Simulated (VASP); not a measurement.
# MgSe (F-43m) in VASP: single point with revPBE

Aim: the single point of MgSe with revPBE.

Program: VASP 6.6.1. These are calculated values, not measurements. Logs are shortened: lines on timing, memory, paths and dates and some standing lists are left out, and cuts for length are marked.

**1. The cell of the first run**

The structure is cubic, space group F-43m (No. 216). The conventional cell has a = 5.995 Å, b = 5.995 Å, c = 5.995 Å, α = 90.00°, β = 90.00°, γ = 90.00°. Mg (site symmetry -43m) has 4 Se at 2.60 Å within 3.4 Å. Se (site symmetry -43m) has 4 Mg at 2.60 Å within 3.4 Å.

**2. Single point, revPBE**

File INCAR:

```
SYSTEM = MgSe
  PREC = Accurate
  ENCUT = 600
  EDIFF = 1E-6
  ISMEAR = 0
  SIGMA = 0.01
  LREAL = .False.
  LASPH = .True.
  NELM = 120
  ALGO = Normal
  ISIF = 2
  LWAVE = .False.
  LCHARG = .False.
  GGA = RE
  NBANDS = 11
  GGA_COMPAT = .False.
```

File KPOINTS:

```
regular mesh
0
Gamma
  8 8 8
  0 0 0
```

File POSCAR:

```
MgSe
1.0
    0.0000000000      2.9974986269      2.9974986269
    2.9974986269      0.0000000000      2.9974986269
    2.9974986269      2.9974986269      0.0000000000
Mg Se
1 1
Direct
    0.0000000000      0.0000000000      0.0000000000
    0.2500000000      0.2500000000      0.2500000000
```

Potentials or basis: VASP PAW PBE potentials, release 64 (Mg, Se).

Run with:

```
$ cat potpaw_PBE.64/Mg/POTCAR potpaw_PBE.64/Se/POTCAR > POTCAR
$ mpirun -np 1 vasp_std > vasp.out
```

OUTCAR:

```text
SYSTEM = MgSe
   PREC = Accurate
   ENCUT = 600
   EDIFF = 1E-6
   ISMEAR = 0
   LREAL = .False.
   LASPH = .True.
   NELM = 120
   ISIF = 2
   GGA = RE

 ion  position               nearest neighbor table
   1  0.000  0.000  0.000-   2 2.60   2 2.60   2 2.60   2 2.60
   2  0.250  0.250  0.250-   1 2.60   1 2.60   1 2.60   1 2.60

  LATTYP: Found a face centered cubic cell.
 ALAT       =     5.9949972538

  Lattice vectors:

 A1 = (   0.0000000000,   2.9974986269,   2.9974986269)
 A2 = (   2.9974986269,   0.0000000000,   2.9974986269)
 A3 = (   2.9974986269,   2.9974986269,   0.0000000000)

Analysis of symmetry for initial positions (statically):
=====================================================================
 Subroutine PRICEL returns:
 Original cell was already a primitive cell.

 Routine SETGRP: Setting up the symmetry group for a
 face centered cubic supercell.

 Subroutine GETGRP returns: Found 24 space group operations
 (whereof 24 operations were pure point group operations)
 out of a pool of 48 trial point group operations.

The static configuration has the point symmetry T_d .

Analysis of symmetry for dynamics (positions and initial velocities):
=====================================================================
 Subroutine PRICEL returns:
 Original cell was already a primitive cell.

 Routine SETGRP: Setting up the symmetry group for a
 face centered cubic supercell.

 Subroutine GETGRP returns: Found 24 space group operations
 (whereof 24 operations were pure point group operations)
 out of a pool of 48 trial point group operations.

The dynamic configuration has the point symmetry T_d .

 Subroutine INISYM returns: Found 24 space group operations
 (whereof 24 operations are pure point group operations),
 and found     1 'primitive' translations

----------------------------------------------------------------------------------------

                                     Primitive cell

  volume of cell :      53.8650

  direct lattice vectors                    reciprocal lattice vectors
     0.000000000  2.997498627  2.997498627    -0.166805748  0.166805748  0.166805748
     2.997498627  0.000000000  2.997498627     0.166805748 -0.166805748  0.166805748
     2.997498627  2.997498627  0.000000000     0.166805748  0.166805748 -0.166805748

  length of vectors
     4.239103211  4.239103211  4.239103211     0.288916030  0.288916030  0.288916030

  position of ions in fractional coordinates (direct lattice)
     0.000000000  0.000000000  0.000000000
     0.250000000  0.250000000  0.250000000

  ion indices of the primitive-cell ions
   primitive index   ion index
                 1           1
                 2           2

----------------------------------------------------------------------------------------

 KPOINTS: regular mesh

Automatic generation of k-mesh.
 Grid dimensions read from file:
 generate k-points for:    8    8    8

 Generating k-lattice:

  Cartesian coordinates                     Fractional coordinates (reciprocal lattice)
    -0.020850718  0.020850718  0.020850718     0.125000000  0.000000000  0.000000000
     0.020850718 -0.020850718  0.020850718     0.000000000  0.125000000  0.000000000
     0.020850718  0.020850718 -0.020850718     0.000000000  0.000000000  0.125000000

  Length of vectors
     0.036114504  0.036114504  0.036114504

  Shift w.r.t. Gamma in fractional coordinates (k-lattice)
     0.000000000  0.000000000  0.000000000

 Subroutine IBZKPT returns following result:
 ===========================================

 Found     29 irreducible k-points:

 Following reciprocal coordinates:
            Coordinates               Weight
  0.000000  0.000000  0.000000      1.000000
  0.125000  0.000000  0.000000      8.000000
  0.250000  0.000000  0.000000      8.000000
  0.375000  0.000000  0.000000      8.000000
  0.500000  0.000000  0.000000      4.000000
  0.125000  0.125000  0.000000      6.000000
[... 16 lines left out ...]
  0.500000  0.250000  0.125000     48.000000
 -0.375000  0.250000  0.125000     24.000000
 [... further k-points ...]
   k-points           NKPTS =     29   k-points in BZ     NKDIM =     29   number of bands    NBANDS=     11
   number of dos      NEDOS =    301   number of ions     NIONS =      2
   total plane-waves  NPLWV =  46656
   dimension x,y,z NGX =    36 NGY =   36 NGZ =   36
   dimension x,y,z NGXF=    72 NGYF=   72 NGZF=   72
   ions per type =               1   1
   NGX,Y,Z   is equivalent  to a cutoff of  14.12, 14.12, 14.12 a.u.
   NGXF,Y,Z  is equivalent  to a cutoff of  28.24, 28.24, 28.24 a.u.
 SYSTEM =  MgSe
   PREC   = accura    normal or accurate (medium, high low for compatibility)
   ISTART =      0    job   : 0-new  1-cont  2-samecut
   ICHARG =      2    charge: 1-file 2-atom 10-const
   ISPIN  =      1    spin polarized calculation?
   LNONCOLLINEAR =      F non collinear calculations
   LSORBIT =      F    spin-orbit coupling
   LASPH  =      T    aspherical Exc in radial PAW
   ENCUT  =  600.0 eV  44.10 Ry    6.64 a.u.   8.47  8.47  8.47*2*pi/ulx,y,z
   NELM   =    120;   NELMIN=  2; NELMDL= -5     # of ELM steps
   EDIFF  = 0.1E-05   stopping-criterion for ELM
   LREAL  =      F    real-space projection
   EDIFFG = 0.1E-04   stopping-criterion for IOM
   NSW    =      0    number of steps for IOM
   IBRION =     -1    ionic relax: 0-MD 1-quasi-New 2-CG
   NFREE  =      0    steps in history (QN), initial steepest desc. (CG)
   ISIF   =      2    stress and relaxation
   ISYM   =      2    0-nonsym 1-usesym 2-fastsym
   POTIM  = 0.5000    time-step for ionic-motion
   TEBEG  =    0.0;   TEEND  =   0.0 temperature during run
   PSTRESS=    0.0 pullay stress
   NELECT =       8.0000    total number of electrons
   NUPDOWN=      -1.0000    fix difference up-down
   EMIN   =  10.00;   EMAX   =-10.00  energy-range for DOS
   EFERMI =   0.00;   METHOD = LEGACY
   ISMEAR =     0;   SIGMA  =   0.01  broadening in eV -4-tet -1-fermi 0-gaus
   EFERMI_NEDOS =   21; number of points for ismear=-14 and -15
   IALGO  =     38    algorithm
   IMIX   =      4    mixing-type and parameters
     AMIX     =   0.40;   BMIX     =  1.00
     AMIX_MAG =   1.60;   BMIX_MAG =  1.00
  volume/ion in A,a.u.               =      26.93       181.75
  Fermi-wavevector in a.u.,A,eV,Ry     =   0.866967  1.638330 10.226568  0.751632
  Thomas-Fermi vector in A             =   1.985433
   LORBIT       =      0    0 simple, 1 ext, 2 COOP (PROOUT), +10 PAW based schemes
   GGA     = RE    functional components
   LHFCALC =     F    Hartree Fock is set to
   AEXX    =    0.0000 exact exchange contribution
   IVDW    =     0    specifies the selected vdW correction
   LEPSILON=     F    determine dielectric tensor
   LRPA    =     F    only Hartree local field effects (RPA)
 non-spin polarized calculation
 Gauss-broadening in eV      SIGMA  =   0.01
  energy-cutoff  :      600.00
  volume of cell :       53.87
 maximum number of plane-waves:      1817
 NGX is ok and might be reduce to    36
   NGX = 17   NGY = 17   NGZ = 17

 number of electron       8.0000000 magnetization

 Free energy of the ion-electron system (eV)
  ---------------------------------------------------
  ext. energy  EPLUGINS =         0.00000000
  ---------------------------------------------------
  free energy    TOTEN  =        -7.09865101 eV

  energy without entropy =       -7.09865101  energy(sigma->0) =       -7.09865101

 E-fermi :   0.6588     XC(G=0):  -7.9350

 val. band max:        0.6104980731   @ k =   0.0000   0.0000   0.0000
 cond. band min:       3.3007311501   @ k =   0.0000   0.0000   0.0000
 fundamental gap:      2.6902330770
 Fermi energy:         0.6587755322

 k-point     1 :       0.0000    0.0000    0.0000
  band No.  band energies     occupation
      1     -10.8814      2.00000
      2       0.6105      2.00000
      3       0.6105      2.00000
      4       0.6105      2.00000
      5       3.3007      0.00000
      6       7.7320      0.00000
      7       7.7320      0.00000
      8       7.7320      0.00000
      9      10.8587      0.00000
     10      10.8587      0.00000
     11      12.3206      0.00000

 k-point     2 :       0.1250    0.0000    0.0000
  band No.  band energies     occupation
      1     -10.8127      2.00000
      2      -0.1234      2.00000
      3       0.5525      2.00000
      4       0.5525      2.00000
      5       4.0118      0.00000
      6       7.5726      0.00000
      7       7.9025      0.00000
      8       7.9025      0.00000
      9      10.3522      0.00000
     10      10.3522      0.00000
     11      12.3535      0.00000

 k-point     3 :       0.2500    0.0000    0.0000
  band No.  band energies     occupation
      1     -10.6369      2.00000
      2      -1.2780      2.00000
      3       0.4221      2.00000
      4       0.4221      2.00000
      5       4.8097      0.00000
      6       7.7778      0.00000
      7       7.9951      0.00000
      8       7.9951      0.00000
      9      10.3334      0.00000
     10      10.3334      0.00000
     11      11.5592      0.00000

 k-point     4 :       0.3750    0.0000    0.0000
  band No.  band energies     occupation
      1     -10.4445      2.00000
      2      -2.1455      2.00000
      3       0.3033      2.00000
      4       0.3033      2.00000
      5       4.9223      0.00000
      6       7.7225      0.00000
      7       7.7225      0.00000
      8       8.5483      0.00000
      9      11.5262      0.00000
     10      11.5425      0.00000
     11      11.5425      0.00000
[... 239 lines left out ...]
 k-point    22 :       0.3750    0.2500    0.1250
  band No.  band energies     occupation
      1     -10.5017      2.00000
      2      -1.4901      2.00000
      3      -0.2580      2.00000
      4       0.2088      2.00000
      5       5.7420      0.00000
      6       6.6875      0.00000
      7       7.6466      0.00000
      8       9.0057      0.00000
      9       9.6705      0.00000
     10      12.1682      0.00000
     11      13.8459      0.00000

 k-point    23 :       0.5000    0.2500    0.1250
  band No.  band energies     occupation
      1     -10.3428      2.00000
      2      -1.9572      2.00000
      3      -0.6087      2.00000
      4       0.0297      2.00000
      5       6.0307      0.00000
      6       6.6936      0.00000
      7       7.8732      0.00000
      8       8.9826      0.00000
      9      10.6965      0.00000
     10      12.7644      0.00000
     11      13.7586      0.00000

 k-point    24 :      -0.3750    0.2500    0.1250
  band No.  band energies     occupation
      1     -10.2733      2.00000
      2      -2.1531      2.00000
      3      -0.7152      2.00000
      4      -0.0645      2.00000
      5       6.0736      0.00000
      6       6.5015      0.00000
      7       8.6650      0.00000
      8       8.9684      0.00000
      9      10.8339      0.00000
     10      12.4887      0.00000
     11      13.9465      0.00000

 [... further k-points ...]
[... 5 lines left out ...]
  --------------------------------------------------------------------------------------
  -------------------------------------------------------------------------------------
  Total        0.3471428      0.3471428      0.3471428      0.0000000      0.0000000      0.0000000
  in kB       10.3255160     10.3255160     10.3255160      0.0000000      0.0000000      0.0000000
  external PRESSURE =      10.3255160 kB  Pullay stress =       0.0000000 kB

 VOLUME and BASIS-vectors are now :
 -----------------------------------------------------------------------------
  energy-cutoff  :      600.00
  volume of cell :       53.87
      direct lattice vectors                 reciprocal lattice vectors
     0.000000000  2.997498627  2.997498627    -0.166805748  0.166805748  0.166805748
     2.997498627  0.000000000  2.997498627     0.166805748 -0.166805748  0.166805748
     2.997498627  2.997498627  0.000000000     0.166805748  0.166805748 -0.166805748

 POSITION                                       TOTAL-FORCE (eV/Angst)
 -----------------------------------------------------------------------------------
      0.00000      0.00000      0.00000        -0.000000     -0.000000     -0.000000
      1.49875      1.49875      1.49875         0.000000      0.000000      0.000000
 -----------------------------------------------------------------------------------
    total drift:                                0.000000      0.000000      0.000000

  FREE ENERGIE OF THE ION-ELECTRON SYSTEM (eV)
  ---------------------------------------------------
  free  energy   TOTEN  =        -7.0986510092 eV

  energy  without entropy=       -7.0986510092  energy(sigma->0) =       -7.09865101
```

It took 36 s on 1 thread of Intel Xeon Platinum 8488C (Sapphire Rapids), shared host; peak memory 0.2 GiB.

What came out:

- Free energy: -7.0987 eV
- Pressure: 1.0 GPa
- Band gap on the k mesh: 2.69 eV, direct

Caveat: the PAW data sets were made with another functional, which shifts forces and pressure a little.
